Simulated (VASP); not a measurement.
# Si7AsO15 (a cell with a defect) in VASP: a series of runs, part 2 of 2

VASP 6.6.1. The steps go on from the part before.

## 3. Single point, PBE

INCAR

```
SYSTEM = Si7AsO15
PREC = Accurate
ENCUT = 520
EDIFF = 1E-6
ISMEAR = -1
SIGMA = 0.01
LREAL = .False.
LASPH = .True.
NELM = 120
ALGO = Normal
ISIF = 2
LWAVE = .False.
LCHARG = .True.
GGA = PE
LELF = .True.
LVHAR = .True.
NELECT = 122.0
NBANDS = 78
GGA_COMPAT = .False.
```

KPOINTS

```
regular mesh
0
Gamma
  1 1 1
  0 0 0
```

POSCAR

```
Si7AsO15
1.0
    0.0000000000      5.0813926894      7.0944098913
    5.0813926894      0.0000000000      7.0944098913
    5.0813926894      5.0813926894      0.0000000000
Si As O
7 1 15
Direct
    0.2605150930      0.2416046901      0.4959922017
    0.7473119417      0.7549891682      0.9901910459
    0.1215311559      0.6256640791      0.1242543681
    0.6163308891      0.1424077384      0.6286165376
    0.3911175439      0.8576282291      0.3759689184
    0.8809904022      0.3706060020      0.8604144804
    0.0007906283      0.0128662747      0.2547827035
    0.5129791195      0.4488905363      0.7428544770
    0.0286706139      0.3201249846      0.6333576902
    0.5181226414      0.8405966046      0.1373238450
    1.0542327000      0.8194143242      0.1961998076
    0.3905212732      0.2204312696      0.6312430371
    0.9154802699      0.6608925382      1.1206571751
    0.1607340395      0.9319063802      0.3901733203
    0.6737118111      0.3866588043      0.8848945248
    0.0000883286      0.1845486841      0.0469663929
    0.5285181006      0.6205055741      0.5163417445
    0.3827122735      0.0133429117      0.4539122898
    0.8139148744      0.5892325087      0.8739079091
    0.2658743670      0.6119206376      0.8837185976
    0.7643259440      0.1344563109      0.4035141782
    0.2554598333      0.4059653055      0.2786015681
    0.7309488052      0.9564133581      0.8107700059
```

Potentials or basis: VASP PAW PBE potentials, release 64 (Si, As, O).

Started as:

```
$ cat potpaw_PBE.64/Si/POTCAR potpaw_PBE.64/As/POTCAR potpaw_PBE.64/O/POTCAR > POTCAR
$ mpirun -np 1 vasp_gam > vasp.out
```

OUTCAR:

```text
SYSTEM = Si7AsO15
   PREC = Accurate
   ENCUT = 520
   EDIFF = 1E-6
   ISMEAR = -1
   LREAL = .False.
   LASPH = .True.
   NELM = 120
   ISIF = 2
   GGA = PE
   NELECT = 122.0

 ion  position               nearest neighbor table
   1  0.261  0.242  0.496-   9 1.62  18 1.62  22 1.62  12 1.66   6 3.07   4 3.08   3 3.12   5 3.13

   2  0.747  0.755  0.990-  10 1.62  19 1.62  13 1.62  23 1.65   5 3.07   4 3.10   3 3.11
   3  0.122  0.626  0.124-  22 1.62  11 1.62  13 1.62  20 1.66   2 3.11   1 3.12
   4  0.616  0.142  0.629-  23 1.59  21 1.59  12 1.60   8 2.58   1 3.08   2 3.10   7 3.13
   5  0.391  0.858  0.376-  10 1.62  18 1.62  14 1.62  17 1.65   2 3.07   7 3.09   1 3.13
   6  0.881  0.371  0.860-  19 1.62   9 1.62  16 1.62  15 1.66   1 3.07   7 3.12
[... 311 lines left out ...]
  in kB      -37.6964579    -28.0784437    -27.6614744     -1.5016366     -3.4128309    -10.5853233
  external PRESSURE =     -31.1454587 kB  Pullay stress =       0.0000000 kB

 VOLUME and BASIS-vectors are now :
 -----------------------------------------------------------------------------
  energy-cutoff  :      520.00
  volume of cell :      366.36
      direct lattice vectors                 reciprocal lattice vectors
     0.000000000  5.081392689  7.094409891    -0.098398221  0.098398221  0.070478025
     5.081392689  0.000000000  7.094409891     0.098398221 -0.098398221  0.070478025
     5.081392689  5.081392689  0.000000000     0.098398221  0.098398221 -0.070478025

 POSITION                                       TOTAL-FORCE (eV/Angst)
 -----------------------------------------------------------------------------------
      3.74802      3.84411      3.56224         0.003462     -0.010518      0.013561
      8.86795      8.82893     10.65794        -0.009583     -0.007685      0.014340
      3.81063      1.24893      5.30091         0.005515      0.005928     -0.018605
      3.91788      6.32607      5.38280         0.024315      0.015474      0.032379
      6.26839      3.89787      8.85911        -0.019538     -0.017310      0.001034
      6.25530      8.84876      8.87934        -0.002481      0.032908      0.023254
[... 15 lines left out ...]
      3.47855      2.71378      4.69242         0.009363     -0.007090      0.002575
      8.97975      7.83408     11.97084        -0.022853     -0.006737     -0.027066
 -----------------------------------------------------------------------------------
    total drift:                               -0.001136     -0.000268     -0.001227

  FREE ENERGIE OF THE ION-ELECTRON SYSTEM (eV)
  ---------------------------------------------------
  free  energy   TOTEN  =      -177.4857977947 eV

  energy  without entropy=     -177.4857977947  energy(sigma->0) =     -177.48579779
```

Run time: 90 s. Hardware: 1 thread of Intel Xeon (Emerald Rapids), shared host; peak memory 0.55 GiB.

What came out:

```
Free energy   : -177.4858 eV
Largest force : 0.279 eV/Å
```

Forces in eV/Å, atoms in the order of the input:
```
Si   0.003 -0.011  0.014
Si  -0.010 -0.008  0.014
Si   0.006  0.006 -0.019
Si   0.024  0.015  0.032
Si  -0.020 -0.017  0.001
Si  -0.002  0.033  0.023
Si   0.024 -0.008  0.016
As  -0.198  0.009 -0.197
O    0.009 -0.010  0.003
O    0.004  0.000 -0.009
O   -0.001 -0.060  0.015
O    0.002 -0.029 -0.024
O   -0.002  0.001  0.003
O   -0.003  0.006 -0.006
O    0.038  0.113  0.077
O   -0.018 -0.008 -0.006
O   -0.020 -0.125  0.157
O    0.009  0.051  0.010
O    0.018  0.017 -0.005
O    0.197 -0.009 -0.067
O   -0.047  0.046 -0.007
O    0.009 -0.007  0.003
O   -0.023 -0.007 -0.027
```

Caveat: the k points lie up to 0.98 Å⁻¹ apart, too coarse for converged energies, forces and pressures; the cell carries a net charge on a neutralising background, which shifts energy and pressure; the cell is charged against a uniform background, so pressure and absolute levels hang on convention.

## 4. Single point, PBE

INCAR

```
PREC = Accurate
ENCUT = 520
EDIFF = 1E-6
ISMEAR = 0
SIGMA = 0.01
LREAL = False
LASPH = True
NELM = 120
ALGO = Normal
ISIF = 2
LWAVE = False
LCHARG = False
GGA = PE
NBANDS = 78
NELECT = 122.0
GGA_COMPAT = False
```

KPOINTS

```
Automatic mesh
0
Gamma
  1 1 1
  0.25 0.25 0.25
```

POSCAR, as its differences from that of step 3:

```diff
@@ -2,5 +2,5 @@
 1.0
-    0.0000000000      5.0813926894      7.0944098913
-    5.0813926894      0.0000000000      7.0944098913
-    5.0813926894      5.0813926894      0.0000000000
+    0.0000000000      5.0813926900      7.0944098900
+    5.0813926900      0.0000000000      7.0944098900
+    5.0813926900      5.0813926900      0.0000000000
 Si As O
```

Started as:

```
$ cat potpaw_PBE.64/Si/POTCAR potpaw_PBE.64/As/POTCAR potpaw_PBE.64/O/POTCAR > POTCAR
$ mpirun -np 1 vasp_std > vasp.out
```

It took 5.5 min on 1 thread of Intel Xeon 8481C, shared host; peak memory 0.62 GiB.

It converged, with:

```
Free energy   : -177.4704 eV
Largest force : 0.325 eV/Å
```

Forces in eV/Å, atoms in the order of the input:
```
Si   0.000  0.007  0.011
Si  -0.006 -0.028  0.016
Si   0.015 -0.003  0.024
Si   0.048  0.009  0.053
Si  -0.017  0.003  0.002
Si   0.006  0.010  0.008
Si   0.019 -0.017 -0.020
As  -0.228  0.015 -0.231
O    0.005 -0.015  0.007
O    0.007 -0.010 -0.003
O   -0.003 -0.001  0.006
O   -0.002 -0.032 -0.027
O   -0.009  0.014  0.006
O   -0.003  0.013  0.002
O    0.049  0.180  0.097
O   -0.006 -0.001 -0.004
O   -0.016 -0.128  0.165
O    0.006  0.016  0.004
O    0.009  0.003 -0.005
O    0.182 -0.078 -0.078
O   -0.044 -0.004  0.012
O    0.005  0.005 -0.006
O   -0.020  0.041 -0.039
```

Levels at points of the mesh, in eV from the Fermi level:
| k point | band 58 | band 59 | band 60 | band 61 | band 62 | band 63 | band 64 | band 65 |
| --- | --- | --- | --- | --- | --- | --- | --- | --- |
| (0.25, 0.25, 0.25) | -0.44 | -0.39 | -0.26 | -0.09 | 4.68 | 5.78 | 6.09 | 6.36 |

Caveat: the cell carries a net charge on a neutralising background, which shifts energy and pressure; the cell is charged against a uniform background, so pressure and absolute levels hang on convention.

## 5. Single point, LDA

INCAR

```
ALGO = Normal
EDIFF = 1E-6
ENCUT = 520
GGA = CA
GGA_COMPAT = False
ISIF = 2
ISMEAR = -1
LASPH = True
LCHARG = False
LREAL = False
LWAVE = False
NBANDS = 78
NELECT = 122.0
NELM = 120
PREC = Accurate
SIGMA = 0.01
```

KPOINTS is that of step 4.

POSCAR, as its differences from that of step 4:

```diff
@@ -2,5 +2,5 @@
 1.0
-    0.0000000000      5.0813926900      7.0944098900
-    5.0813926900      0.0000000000      7.0944098900
-    5.0813926900      5.0813926900      0.0000000000
+    0.0000000000      5.0813926894      7.0944098913
+    5.0813926894      0.0000000000      7.0944098913
+    5.0813926894      5.0813926894      0.0000000000
 Si As O
```

Potentials or basis: VASP PAW LDA potentials, release 64 (Si, As, O).

Started as:

```
$ cat potpaw_LDA.64/Si/POTCAR potpaw_LDA.64/As/POTCAR potpaw_LDA.64/O/POTCAR > POTCAR
$ mpirun -np 1 vasp_std > vasp.out
```

Wall time 3.9 min (1 thread of Intel Xeon (Emerald Rapids), shared host); peak memory 0.46 GiB.

The run converged. Its results:

```yaml
Free_energy: -193.8604 eV
Largest_force: 0.339 eV/Å
```

Forces on the atoms (eV/Å):
```
Si  -0.010  0.009  0.002
Si   0.002 -0.033  0.011
Si   0.002 -0.011  0.017
Si  -0.120  0.007 -0.063
Si  -0.040  0.016  0.017
Si  -0.002  0.002  0.016
Si   0.030 -0.020 -0.004
As   0.208 -0.010  0.165
O    0.111  0.284  0.147
O    0.049  0.324  0.079
O   -0.021 -0.006  0.041
O   -0.317 -0.062  0.100
O   -0.123 -0.151  0.242
O   -0.242 -0.125  0.182
O   -0.150 -0.117  0.268
O    0.061 -0.174 -0.264
O    0.260 -0.153 -0.106
O    0.076 -0.248 -0.090
O    0.103  0.189 -0.128
O    0.008  0.279 -0.119
O   -0.054  0.277 -0.072
O    0.206 -0.104 -0.175
O   -0.038 -0.176 -0.268
```

Levels at points of the mesh, in eV from the Fermi level:
```
           k point  band 57  band 58  band 59  band 60  band 61  band 62  band 63  band 64  band 65  band 66
(0.25, 0.25, 0.25)    -0.80    -0.66    -0.61    -0.47    -0.31     4.37     5.43     5.74     5.96     7.64
```

Caveat: the cell carries a net charge on a neutralising background, which shifts energy and pressure; the cell is charged against a uniform background, so pressure and absolute levels hang on convention.
